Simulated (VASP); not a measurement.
# SnO (P4/nmm) in VASP: a series of runs, part 2 of 2

VASP 6.6.1.

### 3 Single point, PBEsol

INCAR reads:

```
SYSTEM = SnO
  PREC = Accurate
  ENCUT = 600
  EDIFF = 1E-6
  ISMEAR = 1
  SIGMA = 0.05
  LREAL = .False.
  LASPH = .True.
  NELM = 120
  ALGO = Normal
  ISIF = 2
  LWAVE = .False.
  LCHARG = .False.
  GGA = PS
  NBANDS = 28
  GGA_COMPAT = .False.
```

KPOINTS reads:

```
Automatic mesh
0
Gamma
  6 6 4
  0 0 0
```

POSCAR reads:

```
SnO
1.0
    3.7986000000      0.0000000000      0.0000000000
    0.0000000000      3.7986000000      0.0000000000
    0.0000000000      0.0000000000      4.8408000000
Sn O
2 2
Direct
    0.5000000000      0.0000000000      0.2369000000
    0.0000000000      0.5000000000      0.7631000000
    0.0000000000      0.0000000000      0.0000000000
    0.5000000000      0.5000000000      0.0000000000
```

Potentials or basis: VASP PAW PBE potentials, release 64 (Sn_d, O).

Launch:

```console
$ cat potpaw_PBE.64/Sn_d/POTCAR potpaw_PBE.64/O/POTCAR > POTCAR
$ mpirun -np 1 vasp_std > vasp.out
```

OUTCAR:

```text
SYSTEM = SnO
   PREC = Accurate
   ENCUT = 600
   EDIFF = 1E-6
   ISMEAR = 1
   LREAL = .False.
   LASPH = .True.
   NELM = 120
   ISIF = 2
   GGA = PS

 ion  position               nearest neighbor table
   1  0.500  0.000  0.237-   3 2.22   4 2.22   4 2.22   3 2.22   2 3.53   2 3.53   2 3.53   2 3.53
                             2 3.70   2 3.70   2 3.70   2 3.70
   2  0.000  0.500  0.763-   3 2.22   4 2.22   3 2.22   4 2.22   1 3.53   1 3.53   1 3.53   1 3.53
                             1 3.70   1 3.70   1 3.70   1 3.70
   3  0.000  0.000  0.000-   1 2.22   2 2.22   2 2.22   1 2.22
   4  0.500  0.500  0.000-   1 2.22   2 2.22   1 2.22   2 2.22

  LATTYP: Found a simple tetragonal cell.
 ALAT       =     3.7986000000
 C/A-ratio  =     1.2743642395

  Lattice vectors:

 A1 = (   3.7986000000,   0.0000000000,   0.0000000000)
 A2 = (   0.0000000000,   3.7986000000,   0.0000000000)
 A3 = (   0.0000000000,   0.0000000000,   4.8408000000)

Analysis of symmetry for initial positions (statically):
=====================================================================
 Subroutine PRICEL returns:
 Original cell was already a primitive cell.

 Routine SETGRP: Setting up the symmetry group for a
 simple tetragonal supercell.

 Subroutine GETGRP returns: Found 16 space group operations
 (whereof  8 operations were pure point group operations)
 out of a pool of 16 trial point group operations.

The static configuration has the point symmetry D_2d.
 The point group associated with its full space group is D_4h.

Analysis of symmetry for dynamics (positions and initial velocities):
=====================================================================
 Subroutine PRICEL returns:
 Original cell was already a primitive cell.

 Routine SETGRP: Setting up the symmetry group for a
 simple tetragonal supercell.

 Subroutine GETGRP returns: Found 16 space group operations
[... 125 lines left out ...]
   IALGO  =     38    algorithm
   IMIX   =      4    mixing-type and parameters
     AMIX     =   0.40;   BMIX     =  1.00
     AMIX_MAG =   1.60;   BMIX_MAG =  1.00
  volume/ion in A,a.u.               =      17.46       117.84
  Fermi-wavevector in a.u.,A,eV,Ry     =   1.359482  2.569048 25.146163  1.848191
  Thomas-Fermi vector in A             =   2.486226
   LORBIT       =      0    0 simple, 1 ext, 2 COOP (PROOUT), +10 PAW based schemes
   GGA     = PS    functional components
   LHFCALC =     F    Hartree Fock is set to
   AEXX    =    0.0000 exact exchange contribution
   IVDW    =     0    specifies the selected vdW correction
   LEPSILON=     F    determine dielectric tensor
   LRPA    =     F    only Hartree local field effects (RPA)
 non-spin polarized calculation
 Methfessel and Paxton  Order N= 1 SIGMA  =   0.05
  energy-cutoff  :      600.00
  volume of cell :       69.85
 maximum number of plane-waves:      2354
   NGX = 15   NGY = 15   NGZ = 19

 number of electron      40.0000023 magnetization

 Free energy of the ion-electron system (eV)
  ---------------------------------------------------
  ext. energy  EPLUGINS =         0.00000000
  ---------------------------------------------------
  free energy    TOTEN  =       -24.21183754 eV

  energy without entropy =      -24.21186574  energy(sigma->0) =      -24.21184694

 E-fermi :   7.0806     XC(G=0): -10.4959

 val. band max:        7.0620858787   @ k =   0.0000   0.0000   0.0000
 cond. band min:       7.1124865006   @ k =   0.5000   0.5000   0.0000
 fundamental gap:      0.0504006219
 Fermi energy:         7.0805543634

 k-point     1 :       0.0000    0.0000    0.0000
  band No.  band energies     occupation
      1     -14.8798      2.00000
      2     -14.4158      2.00000
      3     -14.4158      2.00000
      4     -14.4113      2.00000
      5     -14.3630      2.00000
      6     -14.3591      2.00000
[... 733 lines left out ...]
     27      15.9302      0.00000
     28      15.9302      0.00000

 [... further k-points ...]

------------------------ aborting loop because EDIFF is reached ----------------------------------------

  FORCE on cell =-STRESS in cart. coord.  units (eV):
  Direction    XX          YY          ZZ          XY          YZ          ZX
  --------------------------------------------------------------------------------------
  -------------------------------------------------------------------------------------
  Total        0.3843275      0.3843275      0.2324515      0.0000000      0.0000000      0.0000000
  in kB        8.8155168      8.8155168      5.3318597      0.0000000      0.0000000      0.0000000
  external PRESSURE =       7.6542977 kB  Pullay stress =       0.0000000 kB

 VOLUME and BASIS-vectors are now :
 -----------------------------------------------------------------------------
  energy-cutoff  :      600.00
  volume of cell :       69.85
      direct lattice vectors                 reciprocal lattice vectors
     3.798600000  0.000000000  0.000000000     0.263254883  0.000000000  0.000000000
     0.000000000  3.798600000  0.000000000     0.000000000  0.263254883  0.000000000
     0.000000000  0.000000000  4.840800000     0.000000000  0.000000000  0.206577425

 POSITION                                       TOTAL-FORCE (eV/Angst)
 -----------------------------------------------------------------------------------
      1.89930      0.00000      1.14679        -0.000000      0.000000      0.287639
      0.00000      1.89930      3.69401         0.000000      0.000000     -0.287639
      0.00000      0.00000      0.00000        -0.000000     -0.000000     -0.000000
      1.89930      1.89930      0.00000        -0.000000      0.000000     -0.000000
 -----------------------------------------------------------------------------------
    total drift:                                0.000000      0.000000      0.000000

  FREE ENERGIE OF THE ION-ELECTRON SYSTEM (eV)
  ---------------------------------------------------
  free  energy   TOTEN  =       -24.2118375372 eV

  energy  without entropy=      -24.2118657351  energy(sigma->0) =      -24.21184694
```

Run time: 75 s. Hardware: 1 thread of Intel Xeon (Emerald Rapids), shared host; peak memory 0.21 GiB.

Results:

* Free energy: -24.2118 eV
* Pressure: 0.8 GPa
* Largest force: 0.288 eV/Å
* Band gap on the k mesh: 0.05 eV (least direct gap 1.92 eV)

Forces on the atoms (eV/Å):
```
Sn   0.000  0.000  0.288
Sn   0.000  0.000 -0.288
O    0.000  0.000  0.000
O    0.000  0.000  0.000
```

Stress tensor (GPa, compression positive):
```
0.88 0.00 0.00
0.00 0.88 0.00
0.00 0.00 0.53
```

Levels at points of the mesh, in eV from the valence-band top:
| k point | band 17 | band 18 | band 19 | band 20 | band 21 | band 22 | band 23 | band 24 |
| --- | --- | --- | --- | --- | --- | --- | --- | --- |
| (0.00, 0.00, 0.00) | -3.53 | -3.24 | -3.24 | 0.00 | 2.04 | 4.23 | 4.71 | 4.71 |
| (0.50, 0.00, 0.00) | -4.94 | -4.94 | -2.73 | -2.73 | 3.16 | 3.16 | 5.92 | 5.92 |
| (0.50, 0.50, 0.00) | -2.56 | -2.56 | -1.87 | -1.87 | 0.05 | 0.05 | 4.37 | 4.37 |
| (0.00, 0.00, 0.50) | -3.25 | -3.25 | -3.13 | -2.24 | 1.56 | 2.94 | 2.94 | 3.65 |
| (0.50, 0.00, 0.50) | -4.91 | -4.91 | -1.74 | -1.74 | 2.54 | 2.54 | 5.43 | 5.43 |
| (0.50, 0.50, 0.50) | -2.68 | -2.68 | -2.56 | -2.56 | 2.34 | 2.34 | 3.98 | 3.98 |

Caveat: semilocal functionals underestimate gaps, and a narrow one can read as zero; the PAW data sets were made with another functional, which shifts forces and pressure a little; spin-orbit coupling is left out, which moves the levels of the heavy elements.

### 4 Single point, r2SCAN

POSCAR is that of step 3.

INCAR.step1 reads:

```
SYSTEM = SnO
PREC = Accurate
ENCUT = 660
ISMEAR = 1
SIGMA = 0.0255
LREAL = .FALSE.
LASPH = .TRUE.
NELM = 120
NBANDS = 28
GGA = PE
ALGO = Normal
EDIFF = 1E-5
LWAVE = .TRUE.
LCHARG = .FALSE.
GGA_COMPAT = .FALSE.
```

INCAR.step2 reads:

```
SYSTEM = SnO
PREC = Accurate
ENCUT = 660
EDIFF = 1E-6
ISMEAR = 1
SIGMA = 0.0255
LREAL = .FALSE.
LASPH = .TRUE.
NELM = 120
ALGO = Normal
ISIF = 2
LWAVE = .FALSE.
LCHARG = .FALSE.
METAGGA = R2SCAN
LMIXTAU = .TRUE.
NBANDS = 28
ISTART = 1
GGA_COMPAT = .FALSE.
```

KPOINTS reads:

```
regular mesh
0
G
  6 6 4
  0 0 0
```

Launch:

```console
$ cat potpaw_PBE.64/Sn_d/POTCAR potpaw_PBE.64/O/POTCAR > POTCAR
$ cp INCAR.step1 INCAR
$ mpirun -np 1 vasp_std > vasp.out
$ cp INCAR.step2 INCAR
$ mpirun -np 1 vasp_std > vasp.out
```

It took 3.2 min on 1 thread of Intel Xeon (Emerald Rapids), shared host; peak memory 0.25 GiB.

Results (log left out):

```yaml
Free_energy: -66.9129 eV
Pressure: 1.2 GPa
Largest_force: 0.133 eV/Å
Band_gap_on_the_k_mesh: 0.18 eV (least direct gap 2.31 eV)
```

Forces in eV/Å, atoms in the order of the input:
```
Sn   0.000  0.000  0.133
Sn   0.000  0.000 -0.133
O    0.000  0.000  0.000
O    0.000  0.000  0.000
```

Stress tensor (GPa, compression positive):
```
1.28 0.00 0.00
0.00 1.28 0.00
0.00 0.00 1.11
```

Levels at points of the mesh, in eV from the valence-band top:
| k point | band 17 | band 18 | band 19 | band 20 | band 21 | band 22 | band 23 | band 24 |
| --- | --- | --- | --- | --- | --- | --- | --- | --- |
| (0.00, 0.00, 0.00) | -3.94 | -3.64 | -3.64 | 0.00 | 2.41 | 4.57 | 4.87 | 4.87 |
| (0.50, 0.00, 0.00) | -5.34 | -5.34 | -3.00 | -3.00 | 3.46 | 3.46 | 6.21 | 6.21 |
| (0.50, 0.50, 0.00) | -2.96 | -2.96 | -2.13 | -2.13 | 0.18 | 0.18 | 4.75 | 4.75 |
| (0.00, 0.00, 0.50) | -3.65 | -3.65 | -3.09 | -2.58 | 1.96 | 3.12 | 3.12 | 3.81 |
| (0.50, 0.00, 0.50) | -5.30 | -5.30 | -2.03 | -2.03 | 2.78 | 2.78 | 5.69 | 5.69 |
| (0.50, 0.50, 0.50) | -2.96 | -2.96 | -2.92 | -2.92 | 2.46 | 2.46 | 4.37 | 4.37 |

Caveat: semilocal functionals underestimate gaps, and a narrow one can read as zero; the PAW data sets were made with another functional, which shifts forces and pressure a little; spin-orbit coupling is left out, which moves the levels of the heavy elements. A k mesh can miss the band edges.

### 5 The runs side by side

```csv
level,potentials or basis,cutoff (eV),smearing,gap on the mesh (eV),pressure (GPa),largest force (eV/Å)
LDA,"VASP PAW LDA potentials, release 64 (Sn_d, O)",600,methfessel-paxton 0.0205 eV,0.13,-2.0,0.01
PBEsol,"VASP PAW PBE potentials, release 64 (Sn_d, O)",600,methfessel-paxton 0.05 eV,0.05,0.8,0.29
r2SCAN,"VASP PAW PBE potentials, release 64 (Sn_d, O)",660,methfessel-paxton 0.0255 eV,0.18,1.2,0.13
```

Alike in all rows: task single point; no spin polarisation; cell as given; k mesh 6 × 6 × 4.

Caveats: semilocal functionals underestimate gaps, and a narrow one can read as zero; spin-orbit coupling is left out, which moves the levels of the heavy elements; the PAW data sets were made with another functional, which shifts forces and pressure a little (at least some runs).

Total energies depend on the potentials used, so only differences within one code and one set of settings carry meaning.
